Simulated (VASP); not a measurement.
# Al4Ni3Pd (P4/mmm) in VASP: notebook

The runs below take Al4Ni3Pd through single point, with PBE.

Program: VASP 6.6.1. These are calculated values, not measurements. Logs are shortened: lines on timing, memory, paths and dates and some standing lists are left out, and cuts for length are marked.

### Step 1. The cell of the first run

The structure is tetragonal, space group P4/mmm (No. 123). The conventional cell has a = 4.144 Å, b = 4.144 Å, c = 5.946 Å, α = 90.00°, β = 90.00°, γ = 90.00°. Al (site symmetry 2mm) has 6 Ni at 2.51 to 2.59 Å and 2 Pd at 2.59 Å and 6 Al at 2.84 to 3.10 Å within 3.3 Å. Within 3.3 Å of Ni (site symmetry 4/mmm) lie 8 Al at 2.51 Å and 6 Ni at 2.93 to 2.97 Å. Ni (site symmetry 4/mmm) has 8 Al at 2.59 Å and 4 Pd at 2.93 Å and 2 Ni at 2.97 Å within 3.4 Å. Ni (site symmetry 4/mmm) has 8 Al at 2.51 Å and 4 Ni at 2.93 Å and 2 Pd at 2.97 Å within 3.3 Å. Pd (site symmetry 4/mmm) has 8 Al at 2.59 Å and 6 Ni at 2.93 to 2.97 Å within 3.4 Å.

### Step 2. Single point, PBE

INCAR reads:

```
ALGO = Normal
EDIFF = 1E-6
ENCUT = 520
GGA = PE
ISIF = 2
ISMEAR = 0
LASPH = True
LCHARG = True
LELF = True
LREAL = False
LVHAR = True
LWAVE = False
NBANDS = 36
NELM = 60
PREC = Accurate
SIGMA = 0.1
```

KPOINTS reads:

```
k-points
0
Gamma
  4 4 4
```

POSCAR reads:

```
Al4Ni3Pd
1.0
    4.1439582000      0.0000000000      0.0000000000
    0.0000000000      4.1439582000      0.0000000000
    0.0000000000      0.0000000000      5.9459083000
Al Ni Pd
4 3 1
Direct
    0.5000000000      0.0000000000      0.7391910000
    0.5000000000      0.0000000000      0.2608090000
    0.0000000000      0.5000000000      0.7391910000
    0.0000000000      0.5000000000      0.2608090000
    0.0000000000      0.0000000000      0.5000000000
    0.0000000000      0.0000000000      0.0000000000
    0.5000000000      0.5000000000      0.5000000000
    0.5000000000      0.5000000000      0.0000000000
```

Potentials or basis: VASP PAW PBE potentials, release 64 (Al, Ni, Pd).

Command:

```console
cat potpaw_PBE.64/Al/POTCAR potpaw_PBE.64/Ni/POTCAR potpaw_PBE.64/Pd/POTCAR > POTCAR
mpirun -np 1 vasp_std > vasp.out
```

OUTCAR:

```text
EDIFF = 1E-6
   ENCUT = 520
   GGA = PE
   ISIF = 2
   ISMEAR = 0
   LASPH = True
   LREAL = False
   NELM = 60
   PREC = Accurate

 ion  position               nearest neighbor table
   1  0.500  0.000  0.739-   5 2.51   7 2.51   7 2.51   5 2.51   6 2.59   8 2.59   8 2.59   6 2.59
                             2 2.84   3 2.93   3 2.93   3 2.93   3 2.93   2 3.10
   2  0.500  0.000  0.261-   5 2.51   7 2.51   7 2.51   5 2.51   6 2.59   8 2.59   8 2.59   6 2.59
                             1 2.84   4 2.93   4 2.93   4 2.93   4 2.93   1 3.10
   3  0.000  0.500  0.739-   5 2.51   7 2.51   5 2.51   7 2.51   6 2.59   6 2.59   8 2.59   8 2.59
                             4 2.84   1 2.93   1 2.93   1 2.93   1 2.93   4 3.10
   4  0.000  0.500  0.261-   5 2.51   7 2.51   5 2.51   7 2.51   6 2.59   6 2.59   8 2.59   8 2.59
                             3 2.84   2 2.93   2 2.93   2 2.93   2 2.93   3 3.10
   5  0.000  0.000  0.500-   1 2.51   2 2.51   3 2.51   4 2.51   3 2.51   4 2.51   1 2.51   2 2.51
                             7 2.93   7 2.93   7 2.93   7 2.93   6 2.97   6 2.97
   6  0.000  0.000  0.000-   1 2.59   2 2.59   3 2.59   4 2.59   3 2.59   4 2.59   1 2.59   2 2.59
                             8 2.93   8 2.93   8 2.93   8 2.93   5 2.97   5 2.97
   7  0.500  0.500  0.500-   1 2.51   2 2.51   3 2.51   4 2.51   1 2.51   2 2.51   3 2.51   4 2.51
                             5 2.93   5 2.93   5 2.93   5 2.93   8 2.97   8 2.97
   8  0.500  0.500  0.000-   1 2.59   2 2.59   3 2.59   4 2.59   1 2.59   2 2.59   3 2.59   4 2.59
                             6 2.93   6 2.93   6 2.93   6 2.93   7 2.97   7 2.97

  LATTYP: Found a simple tetragonal cell.
 ALAT       =     4.1439582000
 C/A-ratio  =     1.4348379045

  Lattice vectors:

 A1 = (   4.1439582000,   0.0000000000,   0.0000000000)
 A2 = (   0.0000000000,   4.1439582000,   0.0000000000)
 A3 = (   0.0000000000,   0.0000000000,   5.9459083000)

Analysis of symmetry for initial positions (statically):
=====================================================================
 Subroutine PRICEL returns:
 Original cell was already a primitive cell.

 Routine SETGRP: Setting up the symmetry group for a
 simple tetragonal supercell.

 Subroutine GETGRP returns: Found 16 space group operations
 (whereof 16 operations were pure point group operations)
 out of a pool of 16 trial point group operations.

The static configuration has the point symmetry D_4h.

Analysis of symmetry for dynamics (positions and initial velocities):
=====================================================================
 Subroutine PRICEL returns:
 Original cell was already a primitive cell.

 Routine SETGRP: Setting up the symmetry group for a
 simple tetragonal supercell.

 Subroutine GETGRP returns: Found 16 space group operations
 (whereof 16 operations were pure point group operations)
 out of a pool of 16 trial point group operations.

The dynamic configuration has the point symmetry D_4h.

 Subroutine INISYM returns: Found 16 space group operations
 (whereof 16 operations are pure point group operations),
 and found     1 'primitive' translations

----------------------------------------------------------------------------------------

                                     Primitive cell

  volume of cell :     102.1055

  direct lattice vectors                    reciprocal lattice vectors
     4.143958200  0.000000000  0.000000000     0.241315175  0.000000000  0.000000000
     0.000000000  4.143958200  0.000000000     0.000000000  0.241315175  0.000000000
     0.000000000  0.000000000  5.945908300     0.000000000  0.000000000  0.168182883

  length of vectors
     4.143958200  4.143958200  5.945908300     0.241315175  0.241315175  0.168182883

  position of ions in fractional coordinates (direct lattice)
     0.500000000  0.000000000  0.739191000
     0.500000000  0.000000000  0.260809000
     0.000000000  0.500000000  0.739191000
     0.000000000  0.500000000  0.260809000
     0.000000000  0.000000000  0.500000000
     0.000000000  0.000000000  0.000000000
     0.500000000  0.500000000  0.500000000
     0.500000000  0.500000000  0.000000000

  ion indices of the primitive-cell ions
   primitive index   ion index
                 1           1
                 2           2
                 3           3
                 4           4
                 5           5
                 6           6
                 7           7
                 8           8

----------------------------------------------------------------------------------------

 KPOINTS: k-points

Automatic generation of k-mesh.
 Grid dimensions read from file:
 generate k-points for:    4    4    4

 Generating k-lattice:

  Cartesian coordinates                     Fractional coordinates (reciprocal lattice)
     0.060328794  0.000000000  0.000000000     0.250000000  0.000000000  0.000000000
     0.000000000  0.060328794  0.000000000     0.000000000  0.250000000  0.000000000
     0.000000000  0.000000000  0.042045721     0.000000000  0.000000000  0.250000000

  Length of vectors
     0.060328794  0.060328794  0.042045721

  Shift w.r.t. Gamma in fractional coordinates (k-lattice)
     0.000000000  0.000000000  0.000000000

 Subroutine IBZKPT returns following result:
 ===========================================

 Found     18 irreducible k-points:

 Following reciprocal coordinates:
            Coordinates               Weight
  0.000000  0.000000  0.000000      1.000000
  0.250000  0.000000  0.000000      4.000000
  0.500000  0.000000  0.000000      2.000000
  0.250000  0.250000  0.000000      4.000000
  0.500000  0.250000  0.000000      4.000000
  0.500000  0.500000  0.000000      1.000000
[... 10 lines left out ...]
  0.500000  0.250000  0.500000      4.000000
  0.500000  0.500000  0.500000      1.000000
   k-points           NKPTS =     18   k-points in BZ     NKDIM =     18   number of bands    NBANDS=     36
   number of dos      NEDOS =    301   number of ions     NIONS =      8
   total plane-waves  NPLWV =  49152
   dimension x,y,z NGX =    32 NGY =   32 NGZ =   48
   dimension x,y,z NGXF=    64 NGYF=   64 NGZF=   96
   ions per type =               4   3   1
   NGX,Y,Z   is equivalent  to a cutoff of  12.84, 12.84, 13.42 a.u.
   NGXF,Y,Z  is equivalent  to a cutoff of  25.68, 25.68, 26.84 a.u.
 SYSTEM =  unknown system
   PREC   = accura    normal or accurate (medium, high low for compatibility)
   ISTART =      0    job   : 0-new  1-cont  2-samecut
   ICHARG =      2    charge: 1-file 2-atom 10-const
   ISPIN  =      1    spin polarized calculation?
   LNONCOLLINEAR =      F non collinear calculations
   LSORBIT =      F    spin-orbit coupling
   LASPH  =      T    aspherical Exc in radial PAW
   ENCUT  =  520.0 eV  38.22 Ry    6.18 a.u.   7.71  7.71 11.06*2*pi/ulx,y,z
   NELM   =     60;   NELMIN=  2; NELMDL= -5     # of ELM steps
   EDIFF  = 0.1E-05   stopping-criterion for ELM
   LREAL  =      F    real-space projection
   EDIFFG = 0.1E-04   stopping-criterion for IOM
   NSW    =      0    number of steps for IOM
   IBRION =     -1    ionic relax: 0-MD 1-quasi-New 2-CG
   NFREE  =      0    steps in history (QN), initial steepest desc. (CG)
   ISIF   =      2    stress and relaxation
   ISYM   =      2    0-nonsym 1-usesym 2-fastsym
   POTIM  = 0.5000    time-step for ionic-motion
   TEBEG  =    0.0;   TEEND  =   0.0 temperature during run
   PSTRESS=    0.0 pullay stress
   NELECT =      52.0000    total number of electrons
   NUPDOWN=      -1.0000    fix difference up-down
   EMIN   =  10.00;   EMAX   =-10.00  energy-range for DOS
   EFERMI =   0.00;   METHOD = LEGACY
   ISMEAR =     0;   SIGMA  =   0.10  broadening in eV -4-tet -1-fermi 0-gaus
   EFERMI_NEDOS =   21; number of points for ismear=-14 and -15
   IALGO  =     38    algorithm
   IMIX   =      4    mixing-type and parameters
     AMIX     =   0.40;   BMIX     =  1.00
     AMIX_MAG =   1.60;   BMIX_MAG =  1.00
  volume/ion in A,a.u.               =      12.76        86.13
  Fermi-wavevector in a.u.,A,eV,Ry     =   1.307353  2.470539 23.254706  1.709173
  Thomas-Fermi vector in A             =   2.438094
   LORBIT       =      0    0 simple, 1 ext, 2 COOP (PROOUT), +10 PAW based schemes
   GGA     = PE    functional components
   LHFCALC =     F    Hartree Fock is set to
   AEXX    =    0.0000 exact exchange contribution
   IVDW    =     0    specifies the selected vdW correction
   LEPSILON=     F    determine dielectric tensor
   LRPA    =     F    only Hartree local field effects (RPA)
 non-spin polarized calculation
 Gauss-broadening in eV      SIGMA  =   0.10
  energy-cutoff  :      520.00
  volume of cell :      102.11
 maximum number of plane-waves:      2776
 NGX is ok and might be reduce to    32

 number of electron      52.0000016 magnetization

 Free energy of the ion-electron system (eV)
  ---------------------------------------------------
  ext. energy  EPLUGINS =         0.00000000
  ---------------------------------------------------
  free energy    TOTEN  =       -42.10586375 eV

  energy without entropy =      -42.07512758  energy(sigma->0) =      -42.09049566

 E-fermi :   9.8071     XC(G=0): -11.9638

 val. band max:        9.7968770271   @ k =   0.5000   0.2500   0.5000
 cond. band min:       9.8214543271   @ k =   0.5000   0.2500   0.5000
 fundamental gap:      0.0245773000
 Fermi energy:         9.8070716758

 k-point     1 :       0.0000    0.0000    0.0000
  band No.  band energies     occupation
      1      -0.9148      2.00000
      2       3.0594      2.00000
      3       3.1304      2.00000
      4       3.8910      2.00000
      5       4.9374      2.00000
      6       4.9374      2.00000
[... 28 lines left out ...]
     35      14.7816      0.00000
     36      15.2366      0.00000

 k-point     2 :       0.2500    0.0000    0.0000
  band No.  band energies     occupation
      1      -0.3556      2.00000
      2       3.2617      2.00000
      3       3.3417      2.00000
      4       3.6647      2.00000
      5       4.7255      2.00000
      6       5.0218      2.00000
[... 28 lines left out ...]
     35      15.5195      0.00000
     36      15.7577      0.00000

 k-point     3 :       0.5000    0.0000    0.0000
  band No.  band energies     occupation
      1       1.1741      2.00000
      2       1.3028      2.00000
      3       3.5580      2.00000
      4       4.4161      2.00000
      5       4.5151      2.00000
      6       5.2968      2.00000
[... 28 lines left out ...]
     35      15.5898      0.00000
     36      15.6670      0.00000

 k-point     4 :       0.2500    0.2500    0.0000
  band No.  band energies     occupation
      1       0.1941      2.00000
      2       3.4395      2.00000
      3       3.5915      2.00000
      4       3.9939      2.00000
      5       4.3735      2.00000
      6       4.4753      2.00000
[... 28 lines left out ...]
     35      16.1894      0.00000
     36      16.5969      0.00000

 k-point     5 :       0.5000    0.2500    0.0000
  band No.  band energies     occupation
      1       1.7183      2.00000
      2       1.7904      2.00000
      3       3.7106      2.00000
      4       4.0824      2.00000
      5       4.7224      2.00000
      6       4.7284      2.00000
[... 421 lines left out ...]
 k-point    16 :       0.2500    0.2500    0.5000
  band No.  band energies     occupation
      1       1.0637      2.00000
      2       1.3735      2.00000
      3       3.8358      2.00000
      4       4.0892      2.00000
      5       4.7886      2.00000
      6       4.8727      2.00000
[... 28 lines left out ...]
     35      15.6609      0.00000
     36      15.8385      0.00000

 k-point    17 :       0.5000    0.2500    0.5000
  band No.  band energies     occupation
      1       2.3508      2.00000
      2       2.5143      2.00000
      3       2.7980      2.00000
      4       2.8352      2.00000
      5       4.9675      2.00000
      6       5.0499      2.00000
[... 28 lines left out ...]
     35      16.5178      0.00000
     36      16.9587      0.00000

 k-point    18 :       0.5000    0.5000    0.5000
  band No.  band energies     occupation
      1       3.2047      2.00000
      2       3.2047      2.00000
      3       3.7876      2.00000
      4       3.9967      2.00000
      5       3.9967      2.00000
      6       4.3391      2.00000
[... 28 lines left out ...]
     35      14.6572      0.00000
     36      15.1802      0.00000

------------------------ aborting loop because EDIFF is reached ----------------------------------------

  FORCE on cell =-STRESS in cart. coord.  units (eV):
  Direction    XX          YY          ZZ          XY          YZ          ZX
  --------------------------------------------------------------------------------------
  -------------------------------------------------------------------------------------
  Total        0.1415787      0.1415787     -0.2190441      0.0000000      0.0000000      0.0000000
  in kB        2.2215676      2.2215676     -3.4371089      0.0000000      0.0000000      0.0000000
  external PRESSURE =       0.3353421 kB  Pullay stress =       0.0000000 kB

 VOLUME and BASIS-vectors are now :
 -----------------------------------------------------------------------------
  energy-cutoff  :      520.00
  volume of cell :      102.11
      direct lattice vectors                 reciprocal lattice vectors
     4.143958200  0.000000000  0.000000000     0.241315175  0.000000000  0.000000000
     0.000000000  4.143958200  0.000000000     0.000000000  0.241315175  0.000000000
     0.000000000  0.000000000  5.945908300     0.000000000  0.000000000  0.168182883

 POSITION                                       TOTAL-FORCE (eV/Angst)
 -----------------------------------------------------------------------------------
      2.07198      0.00000      4.39516         0.000000     -0.000000     -0.090511
      2.07198      0.00000      1.55075        -0.000000      0.000000      0.090511
      0.00000      2.07198      4.39516        -0.000000      0.000000     -0.090511
      0.00000      2.07198      1.55075         0.000000      0.000000      0.090511
      0.00000      0.00000      2.97295        -0.000000     -0.000000      0.000000
      0.00000      0.00000      0.00000        -0.000000     -0.000000      0.000000
      2.07198      2.07198      2.97295        -0.000000     -0.000000      0.000000
      2.07198      2.07198      0.00000        -0.000000     -0.000000      0.000000
 -----------------------------------------------------------------------------------
    total drift:                                0.000000     -0.000000     -0.000000

  FREE ENERGIE OF THE ION-ELECTRON SYSTEM (eV)
  ---------------------------------------------------
  free  energy   TOTEN  =       -42.1058637475 eV

  energy  without entropy=      -42.0751275778  energy(sigma->0) =      -42.09049566
```

It took 1.8 min on 1 thread of Intel Xeon 6975P-C (Granite Rapids), shared host; peak memory 0.23 GiB.

What came out:

```yaml
Free_energy: -42.1059 eV
Pressure: 0.0 GPa
Largest_force: 0.091 eV/Å
Band_gap_on_the_k_mesh: zero (bands 26 and 27 overlap by 2.77 eV)
```

Forces in eV/Å, atoms in the order of the input:
```
Al   0.000  0.000 -0.091
Al   0.000  0.000  0.091
Al   0.000  0.000 -0.091
Al   0.000  0.000  0.091
Ni   0.000  0.000  0.000
Ni   0.000  0.000  0.000
Ni   0.000  0.000  0.000
Pd   0.000  0.000  0.000
```

Levels at points of the mesh, in eV from the Fermi level:
```
           k point  band 24  band 25  band 26  band 27  band 28  band 29
(0.00, 0.00, 0.00)    -0.85    -0.60     1.80     2.21     2.27     2.27
(0.50, 0.00, 0.00)    -1.02    -0.57    -0.47     1.12     1.28     2.53
(0.50, 0.50, 0.00)    -1.37    -1.04    -0.89    -0.55    -0.49     1.67
(0.00, 0.00, 0.50)    -0.40     0.09     0.09     0.61     0.95     1.65
(0.50, 0.00, 0.50)    -1.76     2.11     2.19     2.26     2.31     2.36
(0.50, 0.50, 0.50)    -1.59    -0.62    -0.58    -0.57    -0.50     4.44
```

Caveat: the k points lie up to 0.38 Å⁻¹ apart, too coarse for converged energies and pressures of a metal.

(Part 1 of 2 ends here.)

The gap in the log of VASP goes by the Fermi energy; the results here count the filled bands.